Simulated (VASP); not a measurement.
Set up this calculation in VASP 6.6.1, as the native input.

| Property | Result |
| --- | --- |
| Task | G0W0 quasiparticle levels |
| Functional | PBE |
| Potentials or basis | VASP PAW PBE potentials, release 64 (Al_GW, N_GW) |
| Cutoff | 500 eV |
| k mesh | 6 × 6 × 6 |
| Occupations | gaussian, width 0.01 eV |
| Spin | no spin polarisation |
| Dipole correction | no |
| GW scheme | G0W0 |
| GW iterations | 1 |
| Cutoff of the response function | 150 |
| Frequency points | 96 |
| Empty bands | 90 |
| Further INCAR settings | ALGO = EVGW0; EDIFF = 1e-08; NBANDS = 94 |

AlN:

```
Al N
1.0
     0.05826    2.24314    2.24314
     2.24314    0.05826    2.24314
     2.24314    2.24314    0.05826
Al N
1 1
Cartesian
  0.0059 0.0059 0.0059
  1.1303 1.1303 1.1303
```

These files were run (other wordings do the same):

POSCAR

```
AlN
1.0
    0.0582633710      2.2431397838      2.2431397838
    2.2431397838      0.0582633710      2.2431397838
    2.2431397838      2.2431397838      0.0582633710
Al N
1 1
Direct
    0.0012904072      0.0012904072      0.0012904072
    0.2487095928      0.2487095928      0.2487095928
```

INCAR.step1

```
SYSTEM = AlN
PREC = Accurate
ENCUT = 500
EDIFF = 1E-8
ISMEAR = 0
SIGMA = 0.01
LREAL = .False.
LASPH = .True.
NELM = 60
ALGO = Normal
LWAVE = .True.
LCHARG = .False.
GGA = PE
```

INCAR.step2

```
SYSTEM = AlN
PREC = Accurate
ENCUT = 500
EDIFF = 1E-8
ISMEAR = 0
SIGMA = 0.01
LREAL = .False.
LASPH = .True.
NELM = 1
ALGO = Exact
LWAVE = .True.
LCHARG = .False.
GGA = PE
NBANDS = 94
LOPTICS = .True.
ISTART = 1
```

INCAR.step3

```
SYSTEM = AlN
PREC = Accurate
ENCUT = 500
EDIFF = 1E-8
ISMEAR = 0
SIGMA = 0.01
LREAL = .False.
LASPH = .True.
ALGO = EVGW0
LWAVE = .False.
LCHARG = .False.
GGA = PE
NELMGW = 1
NBANDS = 94
ENCUTGW = 150.0
NOMEGA = 96
PRECFOCK = Fast
ISTART = 1
NBANDSGW = 12
OMEGAMAX = 20
```

KPOINTS

```
regular mesh
0
Gamma
  6 6 6
  0 0 0
```

Potentials or basis: VASP PAW PBE potentials, release 64 (Al_GW, N_GW).

Command:

```sh
$ cat potpaw_PBE.64/Al_GW/POTCAR potpaw_PBE.64/N_GW/POTCAR > POTCAR
$ cp INCAR.step1 INCAR
$ mpirun -np 1 vasp_std > vasp.out
$ cp INCAR.step2 INCAR
$ mpirun -np 1 vasp_std > vasp.out
$ cp INCAR.step3 INCAR
$ mpirun -np 1 vasp_std > vasp.out
```

It gave:

* Quasiparticle gap: 4.42 eV
* Least direct quasiparticle gap: 5.21 eV
* Band gap of the starting levels on the mesh: 3.17 eV
* Least direct gap of the starting levels on the mesh: 3.69 eV

Caveat: the k points lie up to 0.41 Å⁻¹ apart; bands, screening cutoff and mesh are small and nothing is extrapolated, so the quasiparticle values aren't converged; the structure was generated, so it needn't be the stable form of AlN.

Run time: 12 min on 1 thread of Intel(R) Xeon(R) Platinum 8259CL CPU @ 2.50GHz (Skylake/Cascade Lake), with other jobs on the host, peak memory 0.48 GiB.
